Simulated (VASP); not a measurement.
# MgSe in VASP: a series of runs

The runs below take MgSe through single point, with PBE.

Program: VASP 6.6.1. These are calculated values, not measurements. Logs are shortened: lines on timing, memory, paths and dates and some standing lists are left out, and cuts for length are marked.

## Step 1: The cell of the first run

Symmetry: Fm-3m, No. 225, cubic system. The conventional cell has a = 5.526 Å, b = 5.526 Å, c = 5.526 Å, α = 90.00°, β = 90.00°, γ = 90.00°. Mg (site symmetry m-3m) has 6 Se at 2.76 Å within 3.6 Å. Within 3.6 Å of Se (site symmetry m-3m) lie 6 Mg at 2.76 Å.

## Step 2: Single point, PBE

Input file INCAR:

```
PREC = Accurate ; ENCUT = 600
EDIFF = 1E-6 ; ISMEAR = 0
SIGMA = 0.15 ; LREAL = F
LASPH = T ; NELM = 120
ALGO = Normal ; ISIF = 2
LWAVE = F ; LCHARG = F
GGA = PE ; NBANDS = 11
GGA_COMPAT = F
```

Input file KPOINTS:

```
regular mesh
0
Gamma
  4 4 4
```

Input file POSCAR:

```
MgSe
1.0
    0.0000000000      2.7632275557      2.7632275557
    2.7632275557      0.0000000000      2.7632275557
    2.7632275557      2.7632275557      0.0000000000
Mg Se
1 1
Direct
    0.0000000000      0.0000000000      0.0000000000
    0.5000000000      0.5000000000      0.5000000000
```

Potentials or basis: VASP PAW PBE potentials, release 64 (Mg, Se).

Command:

```console
$ cat potpaw_PBE.64/Mg/POTCAR potpaw_PBE.64/Se/POTCAR > POTCAR
$ mpirun -np 1 vasp_std > vasp.out
```

OUTCAR:

```text
PREC = Accurate
   ENCUT = 600
   EDIFF = 1E-6
   ISMEAR = 0
   LREAL = F
   LASPH = T
   NELM = 120
   ISIF = 2
   GGA = PE

 ion  position               nearest neighbor table
   1  0.000  0.000  0.000-   2 2.76   2 2.76   2 2.76   2 2.76   2 2.76   2 2.76
   2  0.500  0.500  0.500-   1 2.76   1 2.76   1 2.76   1 2.76   1 2.76   1 2.76

  LATTYP: Found a face centered cubic cell.
 ALAT       =     5.5264551114

  Lattice vectors:

 A1 = (   0.0000000000,   2.7632275557,   2.7632275557)
 A2 = (   2.7632275557,   0.0000000000,   2.7632275557)
 A3 = (   2.7632275557,   2.7632275557,   0.0000000000)

Analysis of symmetry for initial positions (statically):
=====================================================================
 Subroutine PRICEL returns:
 Original cell was already a primitive cell.

 Routine SETGRP: Setting up the symmetry group for a
 face centered cubic supercell.

 Subroutine GETGRP returns: Found 48 space group operations
 (whereof 48 operations were pure point group operations)
 out of a pool of 48 trial point group operations.

The static configuration has the point symmetry O_h .

Analysis of symmetry for dynamics (positions and initial velocities):
=====================================================================
 Subroutine PRICEL returns:
 Original cell was already a primitive cell.

 Routine SETGRP: Setting up the symmetry group for a
 face centered cubic supercell.

 Subroutine GETGRP returns: Found 48 space group operations
 (whereof 48 operations were pure point group operations)
 out of a pool of 48 trial point group operations.

The dynamic configuration has the point symmetry O_h .

 Subroutine INISYM returns: Found 48 space group operations
 (whereof 48 operations are pure point group operations),
 and found     1 'primitive' translations

----------------------------------------------------------------------------------------

                                     Primitive cell

  volume of cell :      42.1968

  direct lattice vectors                    reciprocal lattice vectors
     0.000000000  2.763227556  2.763227556    -0.180947819  0.180947819  0.180947819
     2.763227556  0.000000000  2.763227556     0.180947819 -0.180947819  0.180947819
     2.763227556  2.763227556  0.000000000     0.180947819  0.180947819 -0.180947819

  length of vectors
     3.907793885  3.907793885  3.907793885     0.313410816  0.313410816  0.313410816

  position of ions in fractional coordinates (direct lattice)
     0.000000000  0.000000000  0.000000000
     0.500000000  0.500000000  0.500000000

  ion indices of the primitive-cell ions
   primitive index   ion index
                 1           1
                 2           2

----------------------------------------------------------------------------------------

 KPOINTS: regular mesh

Automatic generation of k-mesh.
 Grid dimensions read from file:
 generate k-points for:    4    4    4

 Generating k-lattice:

  Cartesian coordinates                     Fractional coordinates (reciprocal lattice)
    -0.045236955  0.045236955  0.045236955     0.250000000  0.000000000  0.000000000
     0.045236955 -0.045236955  0.045236955     0.000000000  0.250000000  0.000000000
     0.045236955  0.045236955 -0.045236955     0.000000000  0.000000000  0.250000000

  Length of vectors
     0.078352704  0.078352704  0.078352704

  Shift w.r.t. Gamma in fractional coordinates (k-lattice)
     0.000000000  0.000000000  0.000000000

 Subroutine IBZKPT returns following result:
 ===========================================

 Found      8 irreducible k-points:

 Following reciprocal coordinates:
            Coordinates               Weight
  0.000000  0.000000  0.000000      1.000000
  0.250000  0.000000  0.000000      8.000000
  0.500000  0.000000  0.000000      4.000000
  0.250000  0.250000  0.000000      6.000000
  0.500000  0.250000  0.000000     24.000000
 -0.250000  0.250000  0.000000     12.000000
  0.500000  0.500000  0.000000      3.000000
 -0.250000  0.500000  0.250000      6.000000
   k-points           NKPTS =      8   k-points in BZ     NKDIM =      8   number of bands    NBANDS=     11
   number of dos      NEDOS =    301   number of ions     NIONS =      2
   total plane-waves  NPLWV =  32768
   dimension x,y,z NGX =    32 NGY =   32 NGZ =   32
   dimension x,y,z NGXF=    64 NGYF=   64 NGZF=   64
   ions per type =               1   1
   NGX,Y,Z   is equivalent  to a cutoff of  13.61, 13.61, 13.61 a.u.
   NGXF,Y,Z  is equivalent  to a cutoff of  27.23, 27.23, 27.23 a.u.
 SYSTEM =  unknown system
   PREC   = accura    normal or accurate (medium, high low for compatibility)
   ISTART =      0    job   : 0-new  1-cont  2-samecut
   ICHARG =      2    charge: 1-file 2-atom 10-const
   ISPIN  =      1    spin polarized calculation?
   LNONCOLLINEAR =      F non collinear calculations
   LSORBIT =      F    spin-orbit coupling
   LASPH  =      T    aspherical Exc in radial PAW
   ENCUT  =  600.0 eV  44.10 Ry    6.64 a.u.   7.80  7.80  7.80*2*pi/ulx,y,z
   NELM   =    120;   NELMIN=  2; NELMDL= -5     # of ELM steps
   EDIFF  = 0.1E-05   stopping-criterion for ELM
   LREAL  =      F    real-space projection
   EDIFFG = 0.1E-04   stopping-criterion for IOM
   NSW    =      0    number of steps for IOM
   IBRION =     -1    ionic relax: 0-MD 1-quasi-New 2-CG
   NFREE  =      0    steps in history (QN), initial steepest desc. (CG)
   ISIF   =      2    stress and relaxation
   ISYM   =      2    0-nonsym 1-usesym 2-fastsym
   POTIM  = 0.5000    time-step for ionic-motion
   TEBEG  =    0.0;   TEEND  =   0.0 temperature during run
   PSTRESS=    0.0 pullay stress
   NELECT =       8.0000    total number of electrons
   NUPDOWN=      -1.0000    fix difference up-down
   EMIN   =  10.00;   EMAX   =-10.00  energy-range for DOS
   EFERMI =   0.00;   METHOD = LEGACY
   ISMEAR =     0;   SIGMA  =   0.15  broadening in eV -4-tet -1-fermi 0-gaus
   EFERMI_NEDOS =   21; number of points for ismear=-14 and -15
   IALGO  =     38    algorithm
   IMIX   =      4    mixing-type and parameters
     AMIX     =   0.40;   BMIX     =  1.00
     AMIX_MAG =   1.60;   BMIX_MAG =  1.00
  volume/ion in A,a.u.               =      21.10       142.38
  Fermi-wavevector in a.u.,A,eV,Ry     =   0.940470  1.777230 12.034127  0.884483
  Thomas-Fermi vector in A             =   2.067885
   LORBIT       =      0    0 simple, 1 ext, 2 COOP (PROOUT), +10 PAW based schemes
   GGA     = PE    functional components
   LHFCALC =     F    Hartree Fock is set to
   AEXX    =    0.0000 exact exchange contribution
   IVDW    =     0    specifies the selected vdW correction
   LEPSILON=     F    determine dielectric tensor
   LRPA    =     F    only Hartree local field effects (RPA)
 non-spin polarized calculation
 Gauss-broadening in eV      SIGMA  =   0.15
  energy-cutoff  :      600.00
  volume of cell :       42.20
 maximum number of plane-waves:      1424
   NGX = 15   NGY = 15   NGZ = 15

 number of electron       8.0000000 magnetization

 Free energy of the ion-electron system (eV)
  ---------------------------------------------------
  ext. energy  EPLUGINS =         0.00000000
  ---------------------------------------------------
  free energy    TOTEN  =        -7.42297521 eV

  energy without entropy =       -7.42297521  energy(sigma->0) =       -7.42297521

 E-fermi :   3.6571     XC(G=0):  -9.3132

 val. band max:        2.9208600233   @ k =   0.0000   0.0000   0.0000
 cond. band min:       4.6200413833   @ k =   0.5000   0.5000   0.0000
 fundamental gap:      1.6991813601
 Fermi energy:         3.6570592185

 k-point     1 :       0.0000    0.0000    0.0000
  band No.  band energies     occupation
      1      -9.7977      2.00000
      2       2.9209      2.00000
      3       2.9209      2.00000
      4       2.9209      2.00000
      5       5.2325      0.00000
      6      10.3218      0.00000
      7      10.3218      0.00000
      8      10.3218      0.00000
      9      12.7916      0.00000
     10      12.7916      0.00000
     11      13.8288      0.00000

 k-point     2 :       0.2500    0.0000    0.0000
  band No.  band energies     occupation
      1      -9.3437      2.00000
      2       0.0025      2.00000
      3       2.6268      2.00000
      4       2.6268      2.00000
      5       6.8839      0.00000
      6       9.9032      0.00000
      7       9.9032      0.00000
      8      10.4609      0.00000
      9      12.3979      0.00000
     10      12.3979      0.00000
     11      12.6992      0.00000

 k-point     3 :       0.5000    0.0000    0.0000
  band No.  band energies     occupation
      1      -8.7662      2.00000
      2      -1.8257      2.00000
      3       2.3829      2.00000
      4       2.3829      2.00000
      5       6.6784      0.00000
      6       8.9377      0.00000
      7       8.9377      0.00000
      8      11.1945      0.00000
      9      14.0838      0.00000
     10      16.5772      0.00000
     11      16.5772      0.00000

 k-point     4 :       0.2500    0.2500    0.0000
  band No.  band energies     occupation
      1      -9.2010      2.00000
      2       0.2641      2.00000
      3       1.9381      2.00000
      4       1.9381      2.00000
      5       6.8118      0.00000
      6       8.0940      0.00000
      7      10.0818      0.00000
      8      12.3366      0.00000
      9      12.3366      0.00000
     10      13.7626      0.00000
     11      16.0367      0.00000

 k-point     5 :       0.5000    0.2500    0.0000
  band No.  band energies     occupation
      1      -8.6318      2.00000
      2      -1.0742      2.00000
      3       0.7331      2.00000
      4       1.7238      2.00000
      5       6.3591      0.00000
      6       9.1284      0.00000
      7      10.8678      0.00000
      8      10.9923      0.00000
      9      14.0778      0.00000
     10      16.4669      0.00000
     11      16.8610      0.00000

 k-point     6 :      -0.2500    0.2500    0.0000
  band No.  band energies     occupation
      1      -8.8153      2.00000
      2      -0.8111      2.00000
      3       0.6274      2.00000
      4       2.3368      2.00000
      5       7.6439      0.00000
      6       9.4373      0.00000
      7       9.8622      0.00000
      8      10.3817      0.00000
      9      12.6862      0.00000
     10      15.4576      0.00000
     11      15.8142      0.00000

 k-point     7 :       0.5000    0.5000    0.0000
  band No.  band energies     occupation
      1      -8.4716      2.00000
      2      -1.1386      2.00000
      3       1.2257      2.00000
      4       1.2257      2.00000
      5       4.6200      0.00000
      6       6.9746      0.00000
      7      14.2692      0.00000
      8      14.7047      0.00000
      9      14.7047      0.00000
     10      15.3631      0.00000
     11      18.5742      0.00000

 k-point     8 :      -0.2500    0.5000    0.2500
  band No.  band energies     occupation
      1      -8.4406      2.00000
      2      -0.2294      2.00000
      3      -0.2294      2.00000
      4       0.4726      2.00000
      5       7.2776      0.00000
      6       9.7237      0.00000
      7      10.4144      0.00000
      8      10.4144      0.00000
      9      15.6505      0.00000
     10      15.6505      0.00000
     11      17.3398      0.00000

------------------------ aborting loop because EDIFF is reached ----------------------------------------

  FORCE on cell =-STRESS in cart. coord.  units (eV):
  Direction    XX          YY          ZZ          XY          YZ          ZX
  --------------------------------------------------------------------------------------
  -------------------------------------------------------------------------------------
  Total       -0.0883460     -0.0883460     -0.0883460      0.0000000      0.0000000     -0.0000000
  in kB       -3.3544205     -3.3544205     -3.3544205      0.0000000      0.0000000     -0.0000000
  external PRESSURE =      -3.3544205 kB  Pullay stress =       0.0000000 kB

 VOLUME and BASIS-vectors are now :
 -----------------------------------------------------------------------------
  energy-cutoff  :      600.00
  volume of cell :       42.20
      direct lattice vectors                 reciprocal lattice vectors
     0.000000000  2.763227556  2.763227556    -0.180947819  0.180947819  0.180947819
     2.763227556  0.000000000  2.763227556     0.180947819 -0.180947819  0.180947819
     2.763227556  2.763227556  0.000000000     0.180947819  0.180947819 -0.180947819

 POSITION                                       TOTAL-FORCE (eV/Angst)
 -----------------------------------------------------------------------------------
      0.00000      0.00000      0.00000        -0.000000     -0.000000      0.000000
      2.76323      2.76323      2.76323         0.000000      0.000000     -0.000000
 -----------------------------------------------------------------------------------
    total drift:                               -0.000000     -0.000000      0.000000

  FREE ENERGIE OF THE ION-ELECTRON SYSTEM (eV)
  ---------------------------------------------------
  free  energy   TOTEN  =        -7.4229752138 eV

  energy  without entropy=       -7.4229752138  energy(sigma->0) =       -7.42297521
```

Wall time 3.4 s (1 thread of Intel Xeon 6975P-C (Granite Rapids), shared host); peak memory 0.16 GiB.

Results:

```yaml
Free_energy: -7.4230 eV
Pressure: -0.3 GPa
Band_gap_on_the_k_mesh: 1.70 eV, indirect (least direct gap 2.31 eV)
```

Levels at points of the mesh, in eV from the valence-band top:
| k point | band 1 | band 2 | band 3 | band 4 | band 5 | band 6 | band 7 | band 8 | band 9 |
| --- | --- | --- | --- | --- | --- | --- | --- | --- | --- |
| (0.00, 0.00, 0.00) | -12.72 | 0.00 | 0.00 | 0.00 | 2.31 | 7.40 | 7.40 | 7.40 | 9.87 |
| (0.50, 0.00, 0.00) | -11.69 | -4.75 | -0.54 | -0.54 | 3.76 | 6.02 | 6.02 | 8.27 | 11.16 |
| (0.50, 0.50, 0.00) | -11.39 | -4.06 | -1.70 | -1.70 | 1.70 | 4.05 | 11.35 | 11.78 | 11.78 |

Caveat: the k points lie up to 0.49 Å⁻¹ apart. As with any semilocal functional, this PBE gap is likely too small.

## Step 3: Single point, PBE

This run uses another cell than the first one, of 20.95 Å³/atom, 0.993 times its volume.

Input file INCAR:

```
SYSTEM = MgSe
ALGO = Normal ; EDIFF = 1E-6
ENCUT = 600 ; GGA = PE
GGA_COMPAT = .False. ; ISIF = 2
ISMEAR = 0 ; LASPH = .True.
LCHARG = .False. ; LREAL = .False.
LWAVE = .False. ; NBANDS = 11
NELM = 120 ; PREC = Accurate
SIGMA = 0.15
```

Input file KPOINTS:

```
k-points
0
Gamma
  4 4 4
  0 0 0
```

Input file POSCAR:

```
MgSe
1.0
    1.9490814210      1.1253026831      3.1840651094
   -1.9490814210      1.1253026831      3.1840651094
    0.0000000000     -2.2506053662      3.1840651094
Mg Se
1 1
Direct
    0.0000000000      0.0000000000      0.0000000000
    0.5000000000      0.5000000000      0.5000000000
```

Potentials or basis: VASP PAW PBE potentials, release 64 (Mg, Se).

Command:

```console
$ cat potpaw_PBE.64/Mg/POTCAR potpaw_PBE.64/Se/POTCAR > POTCAR
$ mpirun -np 1 vasp_std > vasp.out
```

Run time: 4.2 s. Hardware: 1 thread of Intel Xeon 6975P-C (Granite Rapids), shared host; peak memory 0.17 GiB.

The run converged. Its results:

| Item | Value |
| --- | --- |
| Free energy | -7.4232 eV |
| Pressure | 0.1 GPa |
| Band gap on the k mesh | 1.71 eV, indirect (least direct gap 2.36 eV) |

Levels at points of the mesh, in eV from the valence-band top:
```
           k point  band 2  band 3  band 4  band 5  band 6  band 7
(0.00, 0.00, 0.00)    0.00    0.00    0.00    2.36    7.39    7.40
(0.50, 0.00, 0.00)   -4.78   -0.55   -0.55    3.76    6.02    6.03
(0.50, 0.50, 0.00)   -4.10   -1.71   -1.71    1.71    4.03   11.41
(0.50, 0.50, 0.50)   -4.79   -0.55   -0.55    3.77    6.03    6.03
```

Caveat: the k points lie up to 0.49 Å⁻¹ apart. A k mesh can miss the band edges.

## Step 4: Single point, PBE

This run uses another cell than the first one, of 20.25 Å³/atom, 0.960 times its volume.

Input file INCAR:

```
PREC = Accurate
ENCUT = 600
EDIFF = 1E-6
ISMEAR = 0
SIGMA = 0.1
LREAL = F
LASPH = T
NELM = 120
ALGO = Normal
ISIF = 2
LWAVE = F
LCHARG = F
GGA = PE
NBANDS = 11
GGA_COMPAT = F
```

Input file KPOINTS:

```
regular mesh
0
Gamma
  6 6 6
```

Input file POSCAR:

```
MgSe
1.0
    0.0000000000      2.7255001100      2.7255001100
    2.7255001100      0.0000000000      2.7255001100
    2.7255001100      2.7255001100      0.0000000000
Mg Se
1 1
Direct
    0.0000000000      0.0000000000      0.0000000000
    0.5000000000      0.5000000000      0.5000000000
```

Command:

```console
$ cat potpaw_PBE.64/Mg/POTCAR potpaw_PBE.64/Se/POTCAR > POTCAR
$ mpirun -np 1 vasp_std > vasp.out
```

Wall time 5.2 s (1 thread of Intel Xeon 6975P-C (Granite Rapids), shared host); peak memory 0.16 GiB.

Results (log left out):

```yaml
Free_energy: -7.4786 eV
Pressure: 1.9 GPa
Band_gap_on_the_k_mesh: 1.80 eV, indirect (least direct gap 2.60 eV)
```

Levels at points of the mesh, in eV from the valence-band top:
```
           k point  band 1  band 2  band 3  band 4  band 5  band 6  band 7  band 8  band 9
(0.00, 0.00, 0.00)  -12.94    0.00    0.00    0.00    2.60    7.41    7.41    7.41    9.97
(0.50, 0.00, 0.00)  -11.82   -4.95   -0.58   -0.58    3.82    6.10    6.10    8.62   11.45
(0.50, 0.50, 0.00)  -11.50   -4.27   -1.79   -1.79    1.80    3.96   11.75   12.18   12.18
```

## Step 5: Single point, PBE

This run uses another cell than the first one, of 20.92 Å³/atom, 0.992 times its volume.

Input file INCAR:

```
SYSTEM = MgSe
PREC = Accurate
ENCUT = 600
EDIFF = 1E-6
ISMEAR = 0
SIGMA = 0.1
LREAL = .False.
LASPH = .True.
NELM = 120
ALGO = Normal
ISIF = 2
LWAVE = .False.
LCHARG = .False.
GGA = PE
NBANDS = 11
GGA_COMPAT = .False.
```

Input file KPOINTS:

```
regular mesh
0
Gamma
  6 6 6
  0 0 0
```

Input file POSCAR:

```
MgSe
1.0
    0.0000000000      2.7554777006      2.7554777006
    2.7554777006      0.0000000000      2.7554777006
    2.7554777006      2.7554777006      0.0000000000
Mg Se
1 1
Direct
    0.5000000000      0.5000000000      0.5000000000
    0.0000000000      0.0000000000      0.0000000000
```

Command:

```console
$ cat potpaw_PBE.64/Mg/POTCAR potpaw_PBE.64/Se/POTCAR > POTCAR
$ mpirun -np 1 vasp_std > vasp.out
```

Wall time 5.1 s (1 thread of Intel Xeon 6975P-C (Granite Rapids), shared host); peak memory 0.17 GiB.

It converged, with:

- Free energy: -7.4858 eV
- Pressure: -0.2 GPa
- Band gap on the k mesh: 1.74 eV, indirect (least direct gap 2.38 eV)

Levels at points of the mesh, in eV from the valence-band top:
| k point | band 1 | band 2 | band 3 | band 4 | band 5 | band 6 | band 7 | band 8 |
| --- | --- | --- | --- | --- | --- | --- | --- | --- |
| (0.00, 0.00, 0.00) | -12.77 | 0.00 | 0.00 | 0.00 | 2.38 | 7.42 | 7.42 | 7.42 |
| (0.50, 0.00, 0.00) | -11.72 | -4.78 | -0.55 | -0.55 | 3.78 | 6.05 | 6.05 | 8.37 |
| (0.50, 0.50, 0.00) | -11.42 | -4.09 | -1.71 | -1.71 | 1.74 | 4.05 | 11.43 | 11.88 |

## Step 6: The runs side by side

```csv
cell,k mesh,smearing,gap on the mesh (eV),pressure (GPa)
"a = 3.908 Å, angles 60.0°, 2 atoms",4 × 4 × 4,gaussian 0.15 eV,1.70,-0.3
"a = 3.899 Å, angles 60.0°, 2 atoms",4 × 4 × 4,gaussian 0.15 eV,1.71,0.1
"a = 3.854 Å, angles 60.0°, 2 atoms",6 × 6 × 6,gaussian 0.1 eV,1.80,1.9
"a = 3.897 Å, angles 60.0°, 2 atoms",6 × 6 × 6,gaussian 0.1 eV,1.74,-0.2
```

Alike in all rows: task single point; level PBE; potentials or basis VASP PAW PBE potentials, release 64 (Mg, Se); no spin polarisation; cutoff (eV) 600.

Caveats: some runs use coarse meshes.

Absolute energies hang on the potentials; compare differences alone.
